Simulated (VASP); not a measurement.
Rh, 1 atom in the cell. It takes space group Im-3m (No. 229, cubic). Conventional cell: a = 3.101 Å, b = 3.101 Å, c = 3.101 Å, α = 90.00°, β = 90.00°, γ = 90.00°. Rh (site symmetry m-3m) has 14 Rh at 2.69 to 3.10 Å within 3.5 Å. This isn't the form of Rh at room conditions, which is fcc. This cell differs from its parent crystal: Zr replaced by Rh, lengths x 0.887, strained.

- Program: VASP 6.6.1
- Task: single point
- Functional: PBEsol
- Potentials or basis: VASP PAW PBE potentials, release 64 (Rh_pv)
- Cutoff: 500 eV
- k mesh: 18 × 18 × 18
- Occupations: gaussian, width 0.1 eV
- Spin: no spin polarisation
- Dipole correction: no
- Further INCAR settings: ALGO = Normal; EDIFF = 1e-06; NBANDS = 14

Potentials or basis: VASP PAW PBE potentials, release 64 (Rh_pv).

Launch:

```bash
$ cat potpaw_PBE.64/Rh_pv/POTCAR > POTCAR
$ mpirun -np 1 vasp_std > vasp.out
```

Hardware: 1 thread of Intel Xeon 8259CL, on a shared host.

Q: Estimate the wall time of this run.

A: It took 51 s on 1 thread of Intel Xeon 8259CL, on a shared host, peak memory 0.15 GiB. Counts: scf iterations 11, k points 195.
